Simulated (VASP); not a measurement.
# Ta3Si in VASP: single point with PBE

Aim: the single point of Ta3Si with PBE.

Everything below comes from runs of VASP 6.6.1. Logs are shortened: lines on timing, memory, paths and dates and some standing lists are left out, and cuts for length are marked.

### Step 1. The cell of the first run

The cell holds a slab with vacuum, 4 atoms: a = 2.874 Å, b = 2.874 Å, c = 20.027 Å, α = 90.00°, β = 90.00°, γ = 109.47°.

### Step 2. Single point, PBE

The input, INCAR:

```
SYSTEM = Ta3Si
PREC = Accurate
ENCUT = 400
EDIFF = 1E-6
ISMEAR = 0
SIGMA = 0.1
LREAL = .FALSE.
LASPH = .TRUE.
NELM = 120
ALGO = Normal
ISIF = 2
LWAVE = .FALSE.
LCHARG = .FALSE.
LDIPOL = .TRUE.
IDIPOL = 3
DIPOL = 0.5 0.5 0.370
GGA = PE
NBANDS = 26
GGA_COMPAT = .FALSE.
NELMDL = -8
```

The input, KPOINTS:

```
Automatic mesh
0
G
  10 10 1
  0 0 0
```

The input, POSCAR:

```
Ta3Si
1.0
    2.8743098520      0.0000000000      0.0000000000
   -0.9581032840      2.7099253168      0.0000000000
    0.0000000000      0.0000000000     20.0266897253
Ta Si
3 1
Direct
    0.5000000000      0.5000000000      0.1997334584
    0.0000000000      0.0000000000      0.3127671381
    0.5000000000      0.5000000000      0.4257663070
    0.8333333333      0.8333333333      0.5403048339
```

Potentials or basis: VASP PAW PBE potentials, release 64 (Ta_pv, Si).

On the command line:

```
cat potpaw_PBE.64/Ta_pv/POTCAR potpaw_PBE.64/Si/POTCAR > POTCAR
mpirun -np 1 vasp_std > vasp.out
```

OUTCAR:

```text
SYSTEM = Ta3Si
   PREC = Accurate
   ENCUT = 400
   EDIFF = 1E-6
   ISMEAR = 0
   LREAL = .FALSE.
   LASPH = .TRUE.
   NELM = 120
   ISIF = 2
   GGA = PE
   NELMDL = -8

 ion  position               nearest neighbor table
   1  0.500  0.500  0.200-   2 2.81   2 2.81   2 3.26   2 3.26
   2  0.000  0.000  0.313-   3 2.81   3 2.81   1 2.81   1 2.81   3 3.26   3 3.26   1 3.26   1 3.26

   3  0.500  0.500  0.426-   4 2.55   2 2.81   2 2.81   4 3.19   2 3.26   2 3.26   4 3.33   4 3.33

   4  0.833  0.833  0.540-   3 2.55   3 3.19   3 3.33   3 3.33

  LATTYP: Found a base centered orthorhombic cell.
 ALAT       =     3.3189671336
 B/A-ratio  =     1.4142135624
 C/A-ratio  =     6.0340126670

  Lattice vectors:

 A1 = (   2.8743098520,   0.0000000000,   0.0000000000)
 A2 = (  -0.9581032840,   2.7099253168,   0.0000000000)
 A3 = (   0.0000000000,   0.0000000000,  20.0266897253)

Analysis of symmetry for initial positions (statically):
=====================================================================
 Subroutine PRICEL returns:
 Original cell was already a primitive cell.

 Routine SETGRP: Setting up the symmetry group for a
 base centered orthorhombic supercell.

 Subroutine GETGRP returns: Found  2 space group operations
 (whereof  2 operations were pure point group operations)
 out of a pool of  8 trial point group operations.

The static configuration has the point symmetry C_1h.

Analysis of symmetry for dynamics (positions and initial velocities):
=====================================================================
 Subroutine PRICEL returns:
 Original cell was already a primitive cell.

 Routine SETGRP: Setting up the symmetry group for a
 base centered orthorhombic supercell.

 Subroutine GETGRP returns: Found  2 space group operations
 (whereof  2 operations were pure point group operations)
 out of a pool of  8 trial point group operations.

The dynamic configuration has the point symmetry C_1h.

 Subroutine INISYM returns: Found  2 space group operations
 (whereof  2 operations are pure point group operations),
 and found     1 'primitive' translations

----------------------------------------------------------------------------------------

                                     Primitive cell

[... 97 lines left out ...]
   NSW    =      0    number of steps for IOM
   IBRION =     -1    ionic relax: 0-MD 1-quasi-New 2-CG
   NFREE  =      0    steps in history (QN), initial steepest desc. (CG)
   ISIF   =      2    stress and relaxation
   ISYM   =      2    0-nonsym 1-usesym 2-fastsym
   POTIM  = 0.5000    time-step for ionic-motion
   TEBEG  =    0.0;   TEEND  =   0.0 temperature during run
   PSTRESS=    0.0 pullay stress
   NELECT =      37.0000    total number of electrons
   NUPDOWN=      -1.0000    fix difference up-down
   EMIN   =  10.00;   EMAX   =-10.00  energy-range for DOS
   EFERMI =   0.00;   METHOD = LEGACY
   ISMEAR =     0;   SIGMA  =   0.10  broadening in eV -4-tet -1-fermi 0-gaus
   EFERMI_NEDOS =   21; number of points for ismear=-14 and -15
   IALGO  =     38    algorithm
   IMIX   =      4    mixing-type and parameters
     AMIX     =   0.40;   BMIX     =  1.00
     AMIX_MAG =   1.60;   BMIX_MAG =  1.00
  volume/ion in A,a.u.               =      39.00       263.17
  Fermi-wavevector in a.u.,A,eV,Ry     =   1.013387  1.915024 13.972550  1.026953
  Thomas-Fermi vector in A             =   2.146553
   LORBIT       =      0    0 simple, 1 ext, 2 COOP (PROOUT), +10 PAW based schemes
   GGA     = PE    functional components
   LHFCALC =     F    Hartree Fock is set to
   AEXX    =    0.0000 exact exchange contribution
   IVDW    =     0    specifies the selected vdW correction
   LEPSILON=     F    determine dielectric tensor
   LRPA    =     F    only Hartree local field effects (RPA)
 non-spin polarized calculation
 Gauss-broadening in eV      SIGMA  =   0.10
  energy-cutoff  :      400.00
  volume of cell :      155.99
 maximum number of plane-waves:      2878
   NGX =  9   NGY =  9   NGZ = 65

 dipolmoment           0.000000      0.000000     -0.026518 electrons x Angstroem

 number of electron      37.0000009 magnetization

 dipolmoment           0.000000      0.000000      0.017778 electrons x Angstroem

 Free energy of the ion-electron system (eV)
  ---------------------------------------------------
  ext. energy  EPLUGINS =         0.00000000
  ---------------------------------------------------
  free energy    TOTEN  =       -38.84221128 eV

  energy without entropy =      -38.82128896  energy(sigma->0) =      -38.83175012

 E-fermi :   0.1455     XC(G=0):  -6.4723

 val. band max:        0.1376894505   @ k =  -0.2000   0.2000   0.0000
 cond. band min:       0.1508982147   @ k =   0.4000   0.1000   0.0000
 fundamental gap:      0.0132087642
 Fermi energy:         0.1455144658

 k-point     1 :       0.0000    0.0000    0.0000
  band No.  band energies     occupation
      1     -34.2702      2.00000
      2     -33.8990      2.00000
      3     -33.5642      2.00000
      4     -33.3951      2.00000
      5     -33.3304      2.00000
      6     -33.2772      2.00000
[... 685 lines left out ...]
     25       3.9766      0.00000
     26       4.6246      0.00000

 [... further k-points ...]

------------------------ aborting loop because EDIFF is reached ----------------------------------------

 vacuum level on the upper side and lower side of the slab       (xc-potential included)         0.035        -0.425

  FORCE on cell =-STRESS in cart. coord.  units (eV):
  Direction    XX          YY          ZZ          XY          YZ          ZX
  --------------------------------------------------------------------------------------
  -------------------------------------------------------------------------------------
  Total       -2.9875639     -2.7080798      1.0108057      0.3952503      1.4249017      1.0075575
  in kB      -30.6851118    -27.8145448     10.3819325      4.0595947     14.6350907     10.3485698
  external PRESSURE =     -16.0392414 kB  Pullay stress =       0.0000000 kB

 VOLUME and BASIS-vectors are now :
 -----------------------------------------------------------------------------
  energy-cutoff  :      400.00
  volume of cell :      155.99
      direct lattice vectors                 reciprocal lattice vectors
     2.874309852  0.000000000  0.000000000     0.347909603  0.123004620  0.000000000
    -0.958103284  2.709925317  0.000000000     0.000000000  0.369013859  0.000000000
     0.000000000  0.000000000 20.026689725     0.000000000  0.000000000  0.049933365

 POSITION                                       TOTAL-FORCE (eV/Angst)
 -----------------------------------------------------------------------------------
      0.95810      1.35496      4.00000        -0.011477     -0.016231      0.048104
      0.00000      0.00000      6.26369         0.119535      0.169048     -0.552285
      0.95810      1.35496      8.52669        -0.642804     -0.909062      0.498049
      1.59684      2.25827     10.82052         0.534746      0.756245      0.006132
 -----------------------------------------------------------------------------------
    total drift:                                0.000018      0.000025     -0.000164

  FREE ENERGIE OF THE ION-ELECTRON SYSTEM (eV)
  ---------------------------------------------------
  free  energy   TOTEN  =       -38.8422112817 eV

  energy  without entropy=      -38.8212889637  energy(sigma->0) =      -38.83175012

 vacuum level on the upper side and lower side of the slab         5.216         4.738
```

stdout:

```text
POSCAR found type information on POSCAR TaSi
 POSCAR found :  2 types and       4 ions
 scaLAPACK will be used
 LDA part: xc-table for (Slater+PW92), standard interpolation
 POSCAR, INCAR and KPOINTS ok, starting setup
 FFT: planning ... GRIDC
 FFT: planning ... GRID_SOFT
 FFT: planning ... GRID
 WAVECAR not read
 entering main loop
```

Run time: 3.2 min. Hardware: 1 thread of Intel Xeon (Emerald Rapids), shared host; peak memory 0.26 GiB.

What came out:

- Free energy: -38.8422 eV
- Largest force: 1.220 eV/Å
- Band gap on the k mesh: zero (an odd number of electrons rules out a gap without spin polarisation)

Forces on the atoms (eV/Å):
```
Ta  -0.011 -0.016  0.048
Ta   0.120  0.169 -0.552
Ta  -0.643 -0.909  0.498
Si   0.535  0.756  0.006
```

Caveat: spin-orbit coupling is left out, which moves the levels of the heavy elements.
